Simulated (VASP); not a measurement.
# NaCl (Fm-3m) in VASP: single point with PBE

Aim: the single point of NaCl with PBE.

Program: VASP 6.6.1. These are calculated values, not measurements. Logs are shortened: lines on timing, memory, paths and dates and some standing lists are left out, and cuts for length are marked.

## 1. The cell of the first run

The structure is cubic, space group Fm-3m (No. 225). The conventional cell has a = 5.696 Å, b = 5.696 Å, c = 5.696 Å, α = 90.00°, β = 90.00°, γ = 90.00°. Within 3.8 Å of Na (site symmetry m-3m) lie 6 Cl at 2.85 Å. Within 3.8 Å of Cl (site symmetry m-3m) lie 6 Na at 2.85 Å.

## 2. Single point, PBE

The input, INCAR:

```
SYSTEM = NaCl
ALGO = Normal ; EDIFF = 1E-6
ENCUT = 500 ; GGA = PE
GGA_COMPAT = .FALSE. ; ISIF = 2
ISMEAR = 0 ; LASPH = .TRUE.
LCHARG = .FALSE. ; LREAL = .FALSE.
LWAVE = .FALSE. ; NBANDS = 22
NELM = 120 ; PREC = Accurate
SIGMA = 0.02
```

The input, KPOINTS:

```
k-points
0
G
  6 6 4
  0 0 0
```

The input, POSCAR:

```
NaCl
1.0
    4.0276378964      0.0000000000      0.0000000000
    0.0000000000      4.0276378964      0.0000000000
    0.0000000000      0.0000000000      5.6959401010
Na Cl
2 2
Direct
    0.0000000000      0.0000000000      0.0000000000
    0.5000000000      0.5000000000      0.5000000000
    0.5000000000      0.5000000000      0.0000000000
    0.0000000000      0.0000000000      0.5000000000
```

Potentials or basis: VASP PAW PBE potentials, release 64 (Na_pv, Cl).

The run is started by

```sh
> cat potpaw_PBE.64/Na_pv/POTCAR potpaw_PBE.64/Cl/POTCAR > POTCAR
> mpirun -np 1 vasp_std > vasp.out
```

OUTCAR:

```text
SYSTEM = NaCl
   EDIFF = 1E-6
   ENCUT = 500
   GGA = PE
   ISIF = 2
   ISMEAR = 0
   LASPH = .TRUE.
   LREAL = .FALSE.
   NELM = 120
   PREC = Accurate

 ion  position               nearest neighbor table
   1  0.000  0.000  0.000-
   2  0.500  0.500  0.500-
   3  0.500  0.500  0.000-
   4  0.000  0.000  0.500-

  LATTYP: Found a simple tetragonal cell.
 ALAT       =     4.0276378964
 C/A-ratio  =     1.4142135533

  Lattice vectors:

 A1 = (   4.0276378964,   0.0000000000,   0.0000000000)
 A2 = (   0.0000000000,   4.0276378964,   0.0000000000)
 A3 = (   0.0000000000,   0.0000000000,   5.6959401010)

Analysis of symmetry for initial positions (statically):
=====================================================================
 Subroutine PRICEL returns following result:

  LATTYP: Found a face centered cubic cell.
 ALAT       =     5.6959401192

  Lattice vectors:

 A1 = (  -2.0138189482,  -2.0138189482,  -2.8479700505)
 A2 = (   2.0138189482,  -2.0138189482,  -2.8479700505)
 A3 = (   0.0000000000,  -4.0276378964,   0.0000000000)

   2 primitive cells build up your supercell.

 Routine SETGRP: Setting up the symmetry group for a
 simple tetragonal supercell.

 Subroutine GETGRP returns: Found 16 space group operations
 (whereof 16 operations were pure point group operations)
 out of a pool of 16 trial point group operations.

The static configuration has the point symmetry D_4h.

Analysis of symmetry for dynamics (positions and initial velocities):
=====================================================================
 Subroutine PRICEL returns following result:

  LATTYP: Found a face centered cubic cell.
 ALAT       =     5.6959401192

  Lattice vectors:

 A1 = (  -2.0138189482,  -2.0138189482,  -2.8479700505)
 A2 = (   2.0138189482,  -2.0138189482,  -2.8479700505)
 A3 = (   0.0000000000,  -4.0276378964,   0.0000000000)

   2 primitive cells build up your supercell.

 Routine SETGRP: Setting up the symmetry group for a
 simple tetragonal supercell.

 Subroutine GETGRP returns: Found 16 space group operations
 (whereof 16 operations were pure point group operations)
 out of a pool of 16 trial point group operations.

The dynamic configuration has the point symmetry D_4h.

 Subroutine INISYM returns: Found 16 space group operations
 (whereof 16 operations are pure point group operations),
 and found     2 'primitive' translations

----------------------------------------------------------------------------------------

                                     Primitive cell

  volume of cell :      46.1994

  direct lattice vectors                    reciprocal lattice vectors
    -2.013818948 -2.013818948 -2.847970050    -0.248284485  0.000000000 -0.175563644
     2.013818948 -2.013818948 -2.847970051     0.248284485  0.000000000 -0.175563644
     0.000000000 -4.027637896  0.000000000     0.000000000 -0.248284485  0.175563644

  length of vectors
     4.027637884  4.027637884  4.027637896     0.304085150  0.304085150  0.304085150

  position of ions in fractional coordinates (direct lattice)
     0.000000000  0.000000000  0.000000000
     0.500000000  0.500000000  0.500000000

  ion indices of the primitive-cell ions
   primitive index   ion index
                 1           1
                 2           4

----------------------------------------------------------------------------------------

 KPOINTS: k-points

Automatic generation of k-mesh.
 Grid dimensions read from file:
 generate k-points for:    6    6    4

 Generating k-lattice:

  Cartesian coordinates                     Fractional coordinates (reciprocal lattice)
     0.041380747  0.000000000  0.000000000     0.166666667  0.000000000  0.000000000
     0.000000000  0.041380747  0.000000000     0.000000000  0.166666667  0.000000000
     0.000000000  0.000000000  0.043890911     0.000000000  0.000000000  0.250000000

  Length of vectors
     0.041380747  0.041380747  0.043890911

  Shift w.r.t. Gamma in fractional coordinates (k-lattice)
     0.000000000  0.000000000  0.000000000

 Subroutine IBZKPT returns following result:
 ===========================================

 Found     30 irreducible k-points:

 Following reciprocal coordinates:
            Coordinates               Weight
  0.000000  0.000000  0.000000      1.000000
  0.166667  0.000000  0.000000      4.000000
  0.333333  0.000000  0.000000      4.000000
  0.500000  0.000000  0.000000      2.000000
  0.166667  0.166667  0.000000      4.000000
  0.333333  0.166667  0.000000      8.000000
[... 16 lines left out ...]
  0.333333  0.000000  0.500000      4.000000
  0.500000  0.000000  0.500000      2.000000
 [... further k-points ...]
   k-points           NKPTS =     30   k-points in BZ     NKDIM =     30   number of bands    NBANDS=     22
   number of dos      NEDOS =    301   number of ions     NIONS =      4
   total plane-waves  NPLWV =  37800
   dimension x,y,z NGX =    30 NGY =   30 NGZ =   42
   dimension x,y,z NGXF=    60 NGYF=   60 NGZF=   84
   ions per type =               2   2
   NGX,Y,Z   is equivalent  to a cutoff of  12.38, 12.38, 12.26 a.u.
   NGXF,Y,Z  is equivalent  to a cutoff of  24.77, 24.77, 24.52 a.u.
 SYSTEM =  NaCl
   PREC   = accura    normal or accurate (medium, high low for compatibility)
   ISTART =      0    job   : 0-new  1-cont  2-samecut
   ICHARG =      2    charge: 1-file 2-atom 10-const
   ISPIN  =      1    spin polarized calculation?
   LNONCOLLINEAR =      F non collinear calculations
   LSORBIT =      F    spin-orbit coupling
   LASPH  =      T    aspherical Exc in radial PAW
   ENCUT  =  500.0 eV  36.75 Ry    6.06 a.u.   7.34  7.34 10.39*2*pi/ulx,y,z
   NELM   =    120;   NELMIN=  2; NELMDL= -5     # of ELM steps
   EDIFF  = 0.1E-05   stopping-criterion for ELM
   LREAL  =      F    real-space projection
   EDIFFG = 0.1E-04   stopping-criterion for IOM
   NSW    =      0    number of steps for IOM
   IBRION =     -1    ionic relax: 0-MD 1-quasi-New 2-CG
   NFREE  =      0    steps in history (QN), initial steepest desc. (CG)
   ISIF   =      2    stress and relaxation
   ISYM   =      2    0-nonsym 1-usesym 2-fastsym
   POTIM  = 0.5000    time-step for ionic-motion
   TEBEG  =    0.0;   TEEND  =   0.0 temperature during run
   PSTRESS=    0.0 pullay stress
   NELECT =      28.0000    total number of electrons
   NUPDOWN=      -1.0000    fix difference up-down
   EMIN   =  10.00;   EMAX   =-10.00  energy-range for DOS
   EFERMI =   0.00;   METHOD = LEGACY
   ISMEAR =     0;   SIGMA  =   0.02  broadening in eV -4-tet -1-fermi 0-gaus
   EFERMI_NEDOS =   21; number of points for ismear=-14 and -15
   IALGO  =     38    algorithm
   IMIX   =      4    mixing-type and parameters
     AMIX     =   0.40;   BMIX     =  1.00
     AMIX_MAG =   1.60;   BMIX_MAG =  1.00
  volume/ion in A,a.u.               =      23.10       155.88
  Fermi-wavevector in a.u.,A,eV,Ry     =   1.099610  2.077962 16.451384  1.209143
  Thomas-Fermi vector in A             =   2.236008
   LORBIT       =      0    0 simple, 1 ext, 2 COOP (PROOUT), +10 PAW based schemes
   GGA     = PE    functional components
   LHFCALC =     F    Hartree Fock is set to
   AEXX    =    0.0000 exact exchange contribution
   IVDW    =     0    specifies the selected vdW correction
   LEPSILON=     F    determine dielectric tensor
   LRPA    =     F    only Hartree local field effects (RPA)
 non-spin polarized calculation
 Gauss-broadening in eV      SIGMA  =   0.02
  energy-cutoff  :      500.00
  volume of cell :       92.40
 maximum number of plane-waves:      2373
 NGX is ok and might be reduce to    30

 number of electron      27.9999963 magnetization

 Free energy of the ion-electron system (eV)
  ---------------------------------------------------
  ext. energy  EPLUGINS =         0.00000000
  ---------------------------------------------------
  free energy    TOTEN  =       -13.55544293 eV

  energy without entropy =      -13.55544293  energy(sigma->0) =      -13.55544293

 E-fermi :  -0.8158     XC(G=0):  -8.0407

 val. band max:       -0.8992813959   @ k =   0.0000   0.0000   0.0000
 cond. band min:       4.0956356303   @ k =   0.0000   0.0000   0.0000
 fundamental gap:      4.9949170262
 Fermi energy:        -0.8157729152

 k-point     1 :       0.0000    0.0000    0.0000
  band No.  band energies     occupation
      1     -21.7943      2.00000
      2     -21.7838      2.00000
      3     -21.7838      2.00000
      4     -21.7767      2.00000
      5     -21.7767      2.00000
      6     -21.7767      2.00000
[... 14 lines left out ...]
     21      10.2118      0.00000
     22      12.3117      0.00000

 k-point     2 :       0.1667    0.0000    0.0000
  band No.  band energies     occupation
      1     -21.7929      2.00000
      2     -21.7868      2.00000
      3     -21.7829      2.00000
      4     -21.7807      2.00000
      5     -21.7777      2.00000
      6     -21.7768      2.00000
[... 14 lines left out ...]
     21      10.4234      0.00000
     22      11.7228      0.00000

 k-point     3 :       0.3333    0.0000    0.0000
  band No.  band energies     occupation
      1     -21.7925      2.00000
      2     -21.7892      2.00000
      3     -21.7890      2.00000
      4     -21.7808      2.00000
      5     -21.7804      2.00000
      6     -21.7773      2.00000
[... 14 lines left out ...]
     21      11.0048      0.00000
     22      11.1213      0.00000
[... 476 lines left out ...]
 k-point    23 :       0.3333    0.0000    0.5000
  band No.  band energies     occupation
      1     -21.7984      2.00000
      2     -21.7984      2.00000
      3     -21.7790      2.00000
      4     -21.7790      2.00000
      5     -21.7789      2.00000
      6     -21.7789      2.00000
[... 14 lines left out ...]
     21      10.2698      0.00000
     22      10.2698      0.00000

 k-point    24 :       0.5000    0.0000    0.5000
  band No.  band energies     occupation
      1     -21.8020      2.00000
      2     -21.8020      2.00000
      3     -21.7786      2.00000
      4     -21.7786      2.00000
      5     -21.7786      2.00000
      6     -21.7786      2.00000
[... 14 lines left out ...]
     21       9.9996      0.00000
     22       9.9996      0.00000

 [... further k-points ...]

------------------------ aborting loop because EDIFF is reached ----------------------------------------

  FORCE on cell =-STRESS in cart. coord.  units (eV):
  Direction    XX          YY          ZZ          XY          YZ          ZX
  --------------------------------------------------------------------------------------
  -------------------------------------------------------------------------------------
  Total       -0.0274096     -0.0274096     -0.0269320      0.0000000      0.0000000      0.0000000
  in kB       -0.4752771     -0.4752771     -0.4669964      0.0000000      0.0000000      0.0000000
  external PRESSURE =      -0.4725168 kB  Pullay stress =       0.0000000 kB

 VOLUME and BASIS-vectors are now :
 -----------------------------------------------------------------------------
  energy-cutoff  :      500.00
  volume of cell :       92.40
      direct lattice vectors                 reciprocal lattice vectors
     4.027637896  0.000000000  0.000000000     0.248284485  0.000000000  0.000000000
     0.000000000  4.027637896  0.000000000     0.000000000  0.248284485  0.000000000
     0.000000000  0.000000000  5.695940101     0.000000000  0.000000000  0.175563644

 POSITION                                       TOTAL-FORCE (eV/Angst)
 -----------------------------------------------------------------------------------
      0.00000      0.00000      0.00000        -0.000000     -0.000000      0.000000
      2.01382      2.01382      2.84797        -0.000000     -0.000000     -0.000000
      2.01382      2.01382      0.00000         0.000000      0.000000      0.000000
      0.00000      0.00000      2.84797        -0.000000     -0.000000      0.000000
 -----------------------------------------------------------------------------------
    total drift:                                0.000000      0.000000      0.000000

  FREE ENERGIE OF THE ION-ELECTRON SYSTEM (eV)
  ---------------------------------------------------
  free  energy   TOTEN  =       -13.5554429273 eV

  energy  without entropy=      -13.5554429273  energy(sigma->0) =      -13.55544293
```

Run time: 38 s. Hardware: 1 thread of Intel Xeon 8481C, shared host; peak memory 0.2 GiB.

What came out:

```yaml
Free_energy: -13.5554 eV
Pressure: 0.0 GPa
Band_gap_on_the_k_mesh: 4.99 eV
```

Levels at points of the mesh, in eV from the valence-band top:
| k point | band 12 | band 13 | band 14 | band 15 | band 16 | band 17 |
| --- | --- | --- | --- | --- | --- | --- |
| (0.00, 0.00, 0.00) | 0.00 | 0.00 | 0.00 | 4.99 | 7.45 | 8.10 |
| (0.50, 0.00, 0.00) | -0.75 | -0.25 | -0.25 | 8.07 | 8.07 | 9.63 |
| (0.50, 0.50, 0.00) | -0.57 | -0.57 | -0.57 | 7.45 | 7.45 | 8.10 |
| (0.00, 0.00, 0.50) | -0.30 | -0.30 | -0.30 | 6.93 | 6.93 | 9.13 |
| (0.50, 0.00, 0.50) | -0.25 | -0.25 | -0.25 | 7.22 | 7.22 | 10.38 |
| (0.50, 0.50, 0.50) | -1.13 | -0.71 | -0.71 | 8.70 | 8.70 | 9.62 |
